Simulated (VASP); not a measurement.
# TaN (Cmmm) in VASP: a series of runs

The runs below take TaN through relaxation of cell and atoms, single point, with PBE.

Everything below comes from runs of VASP 6.6.1. Logs are shortened: lines on timing, memory, paths and dates and some standing lists are left out, and cuts for length are marked.

## (1) The cell of the first run

The structure is orthorhombic, space group Cmmm (No. 65). Conventional cell: a = 5.316 Å, b = 8.896 Å, c = 2.869 Å, α = 90.00°, β = 90.00°, γ = 90.00°. Within 3.4 Å of Ta (site symmetry mmm) lie 6 N at 2.59 to 2.66 Å and 6 Ta at 2.87 to 2.96 Å. Within 2.6 Å of Ta (site symmetry m2m) lie 6 N at 1.99 to 2.35 Å. Within 3.1 Å of N (site symmetry mmm) lie 6 Ta at 2.35 to 2.66 Å and 6 N at 2.59 to 2.87 Å. N (site symmetry 2/m) has 6 Ta at 1.99 to 2.59 Å and 4 N at 2.59 to 2.66 Å within 2.7 Å.

## (2) Relaxation of cell and atoms, PBE

The input, INCAR:

```
ALGO = Normal
EDIFF = 1E-6
EDIFFG = -0.04
ENCUT = 600
GGA = PE
IBRION = 2
ISIF = 3
ISMEAR = 0
LASPH = T
LCHARG = F
LREAL = F
LWAVE = F
NELM = 80
NSW = 90
PREC = Accurate
SIGMA = 0.1
```

The input, KPOINTS:

```
k-points
0
Gamma
  4 4 6
```

The input, POSCAR:

```
TaN
1.0
    2.6582266300     -4.4479557200      0.0000000000
    2.6582266300      4.4479557200      0.0000000000
    0.0000000000      0.0000000000      2.8685001300
Ta N
3 3
Direct
    0.0000000000      0.0000000000      0.0000000000
    0.7089308000      0.2910692000      0.5000000000
    0.2910692000      0.7089308000      0.5000000000
    0.5000000000      0.5000000000      0.0000000000
    0.0000000000      0.5000000000      0.0000000000
    0.5000000000      0.0000000000      0.0000000000
```

Potentials or basis: VASP PAW PBE potentials, release 64 (Ta_pv, N).

Run with:

```sh
cat potpaw_PBE.64/Ta_pv/POTCAR potpaw_PBE.64/N/POTCAR > POTCAR
mpirun -np 1 vasp_std > vasp.out
```

OUTCAR:

```text
EDIFF = 1E-6
   EDIFFG = -0.04
   ENCUT = 600
   GGA = PE
   IBRION = 2
   ISIF = 3
   ISMEAR = 0
   LASPH = T
   LREAL = F
   NELM = 80
   NSW = 90
   PREC = Accurate

 ion  position               nearest neighbor table
   1  0.000  0.000  0.000-   5 2.59   6 2.59   5 2.59   6 2.59   4 2.66   4 2.66   3 2.96   3 2.96
                             2 2.96   2 2.96   3 3.55   2 3.55   3 3.55   2 3.55   3 3.55   2 3.55
   2  0.709  0.291  0.500-   5 1.99   6 1.99   5 1.99   6 1.99   4 2.35   4 2.35   3 2.76   3 2.76
                             1 2.96   1 2.96   1 3.55   1 3.55   1 3.55   1 3.55
   3  0.291  0.709  0.500-   5 1.99   6 1.99   5 1.99   6 1.99   4 2.35   4 2.35   2 2.76   2 2.76
                             1 2.96   1 2.96   1 3.55   1 3.55   1 3.55   1 3.55
   4  0.500  0.500  0.000-   2 2.35   3 2.35   2 2.35   3 2.35   1 2.66   1 2.66
   5  0.000  0.500  0.000-   2 1.99   3 1.99   2 1.99   3 1.99   1 2.59   1 2.59
   6  0.500  0.000  0.000-   2 1.99   3 1.99   2 1.99   3 1.99   1 2.59   1 2.59

  LATTYP: Found a base centered orthorhombic cell.
 ALAT       =     5.3164532600
 B/A-ratio  =     1.6732793471
 C/A-ratio  =     0.5395514622

  Lattice vectors:

 A1 = (   2.6582266300,  -4.4479557200,   0.0000000000)
 A2 = (   2.6582266300,   4.4479557200,   0.0000000000)
 A3 = (   0.0000000000,   0.0000000000,   2.8685001300)

Analysis of symmetry for initial positions (statically):
=====================================================================
 Subroutine PRICEL returns:
 Original cell was already a primitive cell.

 Routine SETGRP: Setting up the symmetry group for a
 base centered orthorhombic supercell.

 Subroutine GETGRP returns: Found  8 space group operations
 (whereof  8 operations were pure point group operations)
 out of a pool of  8 trial point group operations.

The static configuration has the point symmetry D_2h.

Analysis of symmetry for dynamics (positions and initial velocities):
=====================================================================
 Subroutine PRICEL returns:
 Original cell was already a primitive cell.

 Routine SETGRP: Setting up the symmetry group for a
 base centered orthorhombic supercell.

 Subroutine GETGRP returns: Found  8 space group operations
 (whereof  8 operations were pure point group operations)
 out of a pool of  8 trial point group operations.

The dynamic configuration has the point symmetry D_2h.

 Subroutine INISYM returns: Found  8 space group operations
 (whereof  8 operations are pure point group operations),
 and found     1 'primitive' translations

----------------------------------------------------------------------------------------

                                     Primitive cell

  volume of cell :      67.8324

  direct lattice vectors                    reciprocal lattice vectors
     2.658226630 -4.447955720  0.000000000     0.188095324 -0.112411191  0.000000000
     2.658226630  4.447955720  0.000000000     0.188095324  0.112411191  0.000000000
     0.000000000  0.000000000  2.868500130     0.000000000  0.000000000  0.348614243

  length of vectors
     5.181744774  5.181744774  2.868500130     0.219125824  0.219125824  0.348614243

  position of ions in fractional coordinates (direct lattice)
     0.000000000  0.000000000  0.000000000
     0.708930800  0.291069200  0.500000000
     0.291069200  0.708930800  0.500000000
     0.500000000  0.500000000  0.000000000
     0.000000000  0.500000000  0.000000000
     0.500000000  0.000000000  0.000000000

  ion indices of the primitive-cell ions
   primitive index   ion index
                 1           1
                 2           2
                 3           3
                 4           4
                 5           5
                 6           6

----------------------------------------------------------------------------------------

 KPOINTS: k-points

Automatic generation of k-mesh.
 Grid dimensions read from file:
 generate k-points for:    4    4    6

 Generating k-lattice:

  Cartesian coordinates                     Fractional coordinates (reciprocal lattice)
     0.047023831 -0.028102798  0.000000000     0.250000000  0.000000000  0.000000000
     0.047023831  0.028102798  0.000000000     0.000000000  0.250000000  0.000000000
     0.000000000  0.000000000  0.058102374     0.000000000  0.000000000  0.166666667

  Length of vectors
     0.054781456  0.054781456  0.058102374

  Shift w.r.t. Gamma in fractional coordinates (k-lattice)
     0.000000000  0.000000000  0.000000000

 Subroutine IBZKPT returns following result:
 ===========================================

 Found     28 irreducible k-points:

 Following reciprocal coordinates:
            Coordinates               Weight
  0.000000  0.000000  0.000000      1.000000
  0.250000 -0.000000  0.000000      4.000000
  0.500000 -0.000000  0.000000      2.000000
  0.250000  0.250000  0.000000      2.000000
  0.500000  0.250000  0.000000      4.000000
 -0.250000  0.250000  0.000000      2.000000
[... 16 lines left out ...]
  0.250000 -0.000000  0.500000      4.000000
  0.500000 -0.000000  0.500000      2.000000
 [... further k-points ...]
   k-points           NKPTS =     28   k-points in BZ     NKDIM =     28   number of bands    NBANDS=     28
   number of dos      NEDOS =    301   number of ions     NIONS =      6
   total plane-waves  NPLWV =  42336
   dimension x,y,z NGX =    42 NGY =   42 NGZ =   24
   dimension x,y,z NGXF=    84 NGYF=   84 NGZF=   48
   ions per type =               3   3
   NGX,Y,Z   is equivalent  to a cutoff of  13.47, 13.47, 13.91 a.u.
   NGXF,Y,Z  is equivalent  to a cutoff of  26.95, 26.95, 27.82 a.u.
 SYSTEM =  unknown system
   PREC   = accura    normal or accurate (medium, high low for compatibility)
   ISTART =      0    job   : 0-new  1-cont  2-samecut
   ICHARG =      2    charge: 1-file 2-atom 10-const
   ISPIN  =      1    spin polarized calculation?
   LNONCOLLINEAR =      F non collinear calculations
   LSORBIT =      F    spin-orbit coupling
   LASPH  =      T    aspherical Exc in radial PAW
   ENCUT  =  600.0 eV  44.10 Ry    6.64 a.u.  10.35 10.35  5.73*2*pi/ulx,y,z
   NELM   =     80;   NELMIN=  2; NELMDL= -5     # of ELM steps
   EDIFF  = 0.1E-05   stopping-criterion for ELM
   LREAL  =      F    real-space projection
   EDIFFG = -.4E-01   stopping-criterion for IOM
   NSW    =     90    number of steps for IOM
   IBRION =      2    ionic relax: 0-MD 1-quasi-New 2-CG
   NFREE  =      1    steps in history (QN), initial steepest desc. (CG)
   ISIF   =      3    stress and relaxation
   ISYM   =      2    0-nonsym 1-usesym 2-fastsym
   POTIM  = 0.5000    time-step for ionic-motion
   TEBEG  =    0.0;   TEEND  =   0.0 temperature during run
   PSTRESS=    0.0 pullay stress
   NELECT =      48.0000    total number of electrons
   NUPDOWN=      -1.0000    fix difference up-down
   EMIN   =  10.00;   EMAX   =-10.00  energy-range for DOS
   EFERMI =   0.00;   METHOD = LEGACY
   ISMEAR =     0;   SIGMA  =   0.10  broadening in eV -4-tet -1-fermi 0-gaus
   EFERMI_NEDOS =   21; number of points for ismear=-14 and -15
   IALGO  =     38    algorithm
   IMIX   =      4    mixing-type and parameters
     AMIX     =   0.40;   BMIX     =  1.00
     AMIX_MAG =   1.60;   BMIX_MAG =  1.00
  volume/ion in A,a.u.               =      11.31        76.29
  Fermi-wavevector in a.u.,A,eV,Ry     =   1.458846  2.756819 28.956352  2.128232
  Thomas-Fermi vector in A             =   2.575483
   LORBIT       =      0    0 simple, 1 ext, 2 COOP (PROOUT), +10 PAW based schemes
   GGA     = PE    functional components
   LHFCALC =     F    Hartree Fock is set to
   AEXX    =    0.0000 exact exchange contribution
   IVDW    =     0    specifies the selected vdW correction
   LEPSILON=     F    determine dielectric tensor
   LRPA    =     F    only Hartree local field effects (RPA)
 conjugate gradient relaxation of ions
 non-spin polarized calculation
 Gauss-broadening in eV      SIGMA  =   0.10
  energy-cutoff  :      600.00
  volume of cell :       67.83
 maximum number of plane-waves:      2278
 NGX is ok and might be reduce to    42

--------------------------------------- Ionic step        1  -------------------------------------------

 number of electron      47.9999998 magnetization

 Free energy of the ion-electron system (eV)
  ---------------------------------------------------
  ext. energy  EPLUGINS =         0.00000000
  ---------------------------------------------------
  free energy    TOTEN  =       -61.25118211 eV

  energy without entropy =      -61.23383166  energy(sigma->0) =      -61.24250689

------------------------ aborting loop because EDIFF is reached ----------------------------------------

  FORCE on cell =-STRESS in cart. coord.  units (eV):
  Direction    XX          YY          ZZ          XY          YZ          ZX
  --------------------------------------------------------------------------------------
  -------------------------------------------------------------------------------------
  Total       17.7439166      2.8603185     21.0072220      0.0000000      0.0000000      0.0000000
  in kB      419.1049020     67.5596898    496.1829973      0.0000000      0.0000000      0.0000000
  external PRESSURE =     327.6158630 kB  Pullay stress =       0.0000000 kB
[... 101 lines left out ...]
  FREE ENERGIE OF THE ION-ELECTRON SYSTEM (eV)
  ---------------------------------------------------
  free  energy   TOTEN  =       -63.2028702048 eV

  energy  without entropy=      -63.1874818815  energy(sigma->0) =      -63.19517604

[... ionic steps 4 to 10 ...]

--------------------------------------- Ionic step       11  -------------------------------------------

 number of electron      48.0000000 magnetization

------------------------ aborting loop because EDIFF is reached ----------------------------------------

  FORCE on cell =-STRESS in cart. coord.  units (eV):
  Direction    XX          YY          ZZ          XY          YZ          ZX
  --------------------------------------------------------------------------------------
  -------------------------------------------------------------------------------------
  Total       -0.0635982     -0.1162027     -0.1270913     -0.0000000      0.0000000      0.0000000
  in kB       -1.4455626     -2.6412400     -2.8887337     -0.0000000      0.0000000      0.0000000
  external PRESSURE =      -2.3251788 kB  Pullay stress =       0.0000000 kB
[... 65 lines left out ...]
  energy  without entropy=      -64.7662974022  energy(sigma->0) =      -64.76883579

--------------------------------------- Ionic step       13  -------------------------------------------

 number of electron      47.9999999 magnetization

 Free energy of the ion-electron system (eV)
  ---------------------------------------------------
  ext. energy  EPLUGINS =         0.00000000
  ---------------------------------------------------
  free energy    TOTEN  =       -64.77156353 eV

  energy without entropy =      -64.76650970  energy(sigma->0) =      -64.76903661

 E-fermi :   7.8963     XC(G=0): -12.8427

 val. band max:        7.8823538941   @ k =   0.2500  -0.0000   0.5000
 cond. band min:       8.0197277543   @ k =   0.2500  -0.0000   0.1667
 fundamental gap:      0.1373738601
 Fermi energy:         7.8962844594

 k-point     1 :       0.0000    0.0000    0.0000
  band No.  band energies     occupation
      1     -28.3911      2.00000
      2     -28.3892      2.00000
      3     -28.0509      2.00000
      4     -28.0501      2.00000
      5     -27.7888      2.00000
      6     -27.7423      2.00000
[... 733 lines left out ...]
     27      10.8015      0.00000
     28      10.9867      0.00000

 [... further k-points ...]

------------------------ aborting loop because EDIFF is reached ----------------------------------------

  FORCE on cell =-STRESS in cart. coord.  units (eV):
  Direction    XX          YY          ZZ          XY          YZ          ZX
  --------------------------------------------------------------------------------------
  -------------------------------------------------------------------------------------
  Total       -0.0199670      0.1555539      0.1293939      0.0000000      0.0000000      0.0000000
  in kB       -0.4544823      3.5406755      2.9452286      0.0000000      0.0000000      0.0000000
  external PRESSURE =       2.0104739 kB  Pullay stress =       0.0000000 kB
[... 21 lines left out ...]
  FREE ENERGIE OF THE ION-ELECTRON SYSTEM (eV)
  ---------------------------------------------------
  free  energy   TOTEN  =       -64.7715635272 eV

  energy  without entropy=      -64.7665097027  energy(sigma->0) =      -64.76903661

 reached required accuracy - stopping structural energy minimisation
```

It took 21 min on 1 thread of Intel Xeon 8259CL, shared host; peak memory 0.21 GiB.

What came out:

- Free energy: -64.7716 eV
- Relaxed volume: 11.73 Å³/atom
- Relaxed cell: a = 5.276 Å, b = 5.276 Å, c = 2.917 Å, α = 90.00°, β = 90.00°, γ = 119.90°
- Space group after relaxing (to 0.1 Å): P6/mmm (No. 191)
- Energy gained by relaxing: 586.7 meV/atom
- Ionic steps: 13
- Pressure after relaxing: 0.2 GPa
- Largest force after relaxing: 0.008 eV/Å
- Band gap on the k mesh: zero (bands 24 and 25 overlap by 2.00 eV)

Forces on the atoms (eV/Å):
```
Ta   0.000  0.000  0.000
Ta   0.000  0.008  0.000
Ta   0.000 -0.008  0.000
N    0.000  0.000  0.000
N    0.000  0.000  0.000
N    0.000  0.000  0.000
```

The path:
```
step  energy change (eV)  largest force (eV/Å)  pressure (GPa)  volume (Å³)
   1              0.0000                7.5212           32.76        67.83
   2              1.2915                0.4020          -45.44        92.69
   3             -1.9517                3.4867          -18.97        77.07
   4             -1.9638                3.7222          -16.42        76.36
   5             -3.2522                1.1859            2.31        70.10
   6             -3.3069                0.0716           -2.29        70.99
   7             -3.4469                0.4317            4.25        69.49
   8             -3.4542                0.5869            6.55        69.03
   9             -3.5111                0.5290            0.62        70.32
  10             -3.5112                0.5266            0.40        70.37
  11             -3.5198                0.1364           -0.23        70.49
  12             -3.5202                0.0344           -0.38        70.52
  13             -3.5204                0.0075            0.20        70.39
```

Final structure:
```
Ta N
1.0
     2.64183   -4.56693    0.00000
     2.64183    4.56693    0.00000
     0.00000    0.00000    2.91707
Ta N
3 3
Cartesian
  0.0000 0.0000 0.0000
  2.6418 -1.5233 1.4585
  2.6418 1.5233 1.4585
  2.6418 0.0000 0.0000
  1.3209 2.2835 0.0000
  1.3209 -2.2835 0.0000
```

Levels at points of the mesh, in eV from the Fermi level:
| k point | band 21 | band 22 | band 23 | band 24 | band 25 | band 26 | band 27 | band 28 |
| --- | --- | --- | --- | --- | --- | --- | --- | --- |
| (0.00, 0.00, 0.00) | -3.13 | -2.56 | -2.18 | -1.30 | -1.28 | 0.83 | 0.84 | 0.92 |
| (0.50, 0.00, 0.00) | -3.42 | -3.04 | -1.76 | -0.82 | 1.16 | 1.72 | 1.73 | 2.18 |
| (0.50, 0.50, 0.00) | -3.41 | -3.05 | -1.75 | -0.84 | 1.14 | 1.73 | 1.73 | 2.17 |
| (0.00, 0.00, 0.50) | -3.18 | -3.17 | -1.98 | 0.73 | 0.74 | 1.49 | 1.51 | 2.23 |
| (0.50, 0.00, 0.50) | -3.38 | -3.07 | -2.12 | -1.30 | 0.93 | 1.19 | 2.91 | 3.09 |
| (0.50, 0.50, 0.50) | -3.41 | -3.07 | -2.11 | -1.31 | 0.92 | 1.18 | 2.92 | 3.49 |

Caveat: the k points lie up to 0.36 Å⁻¹ apart in the final cell, too coarse for converged energies and pressures of a metal; spin-orbit coupling is left out, which moves the levels of the heavy elements.

## (3) Single point, PBE, collinear spin

The input, INCAR:

```
SYSTEM = TaN
PREC     = Accurate       ! precision mode
ENCUT    = 520            ! plane-wave cutoff, eV
EDIFF    = 1E-6           ! SCF threshold, eV
ISMEAR   = 0              ! smearing method
SIGMA    = 0.1            ! smearing width, eV
LREAL    = .FALSE.        ! projectors in reciprocal space
LASPH    = .TRUE.         ! aspherical terms in the spheres
NELM     = 150            ! most SCF steps
ALGO     = Normal         ! electronic algorithm
ISIF     = 2              ! what is computed and relaxed
LWAVE    = .FALSE.        ! write WAVECAR
LCHARG   = .FALSE.        ! write CHGCAR
ISPIN    = 2              ! spin polarisation
MAGMOM   = 1 1 1 0 0 0    ! initial moments
LORBIT   = 11             ! projections on sites
LMAXMIX  = 4              ! l up to which the mixer works
GGA      = PE             ! functional
NBANDS   = 37             ! bands
```

The input, KPOINTS:

```
regular mesh
0
G
  4 4 6
  0 0 0
```

POSCAR is that of step 2.

Potentials or basis: VASP PAW PBE potentials, release 64 (Ta_pv, N).

Run with:

```sh
cat potpaw_PBE.64/Ta_pv/POTCAR potpaw_PBE.64/N/POTCAR > POTCAR
mpirun -np 1 vasp_std > vasp.out
```

Run time: 4.4 min. Hardware: 1 thread of Intel Xeon 8259CL, shared host; peak memory 0.25 GiB.

The run converged. Its results:

```yaml
Free_energy: -61.2454 eV
Pressure: 32.8 GPa
Largest_force: 7.521 eV/Å
Band_gap_on_the_k_mesh: zero (filled and empty bands overlap)
Net_moment: 0.00 μB per cell
Valence_electrons_inside_the_program's_atomic_spheres: Ta 8.70, 9.24 (each value once); N 3.61, 3.92 (each value once)
```

Forces in eV/Å, atoms in the order of the input:
```
Ta   0.000  0.000  0.000
Ta   0.000  7.521  0.000
Ta   0.000 -7.521  0.000
N    0.000  0.000  0.000
N    0.000  0.000  0.000
N    0.000  0.000  0.000
```

Stress tensor (GPa, compression positive):
```
41.98  0.00  0.00
 0.00  6.80  0.00
 0.00  0.00 49.69
```

Levels at points of the mesh, in eV from the Fermi level:
Spin up:
```csv
k point,band 21,band 22,band 23,band 24,band 25,band 26,band 27,band 28
"(0.00, 0.00, 0.00)",-2.93,-1.65,-1.38,-1.15,-0.19,0.08,0.91,1.63
"(0.50, 0.00, 0.00)",-2.54,-2.13,-0.70,-0.64,0.80,1.33,1.60,1.98
"(0.50, 0.50, 0.00)",-3.19,-2.86,-2.13,0.07,0.46,2.10,2.58,2.60
"(0.00, 0.00, 0.50)",-3.70,-1.16,-1.11,-0.98,0.93,1.18,1.59,1.71
"(0.50, 0.00, 0.50)",-3.54,-2.11,-1.90,-0.62,0.85,1.53,1.90,3.15
"(0.50, 0.50, 0.50)",-3.22,-2.33,-2.00,-1.39,-0.99,1.31,3.00,3.38
```
Spin down:
```tsv
k point	band 20	band 21	band 22	band 23	band 24	band 25	band 26	band 27	band 28	band 29
(0.00, 0.00, 0.00)	-3.23	-2.93	-1.65	-1.38	-1.15	-0.19	0.08	0.91	1.63	2.21
(0.50, 0.00, 0.00)	-3.88	-2.54	-2.13	-0.70	-0.64	0.80	1.33	1.60	1.98	2.42
(0.50, 0.50, 0.00)	-3.37	-3.19	-2.86	-2.13	0.07	0.46	2.10	2.58	2.60	2.70
(0.00, 0.00, 0.50)	-3.89	-3.70	-1.16	-1.11	-0.98	0.93	1.18	1.59	1.71	3.39
(0.50, 0.00, 0.50)	-3.96	-3.54	-2.11	-1.90	-0.62	0.85	1.53	1.90	3.15	3.28
(0.50, 0.50, 0.50)	-3.91	-3.22	-2.33	-2.00	-1.39	-0.99	1.31	3.00	3.38	3.42
```

Caveat: the k points lie up to 0.37 Å⁻¹ apart, too coarse for converged energies and pressures of a metal; spin-orbit coupling is left out, which moves the levels of the heavy elements; forces of over 1 eV/Å act on the atoms, so gaps and moduli don't describe the material at rest.

The gap in the log of VASP goes by the Fermi energy; the results here count the filled bands.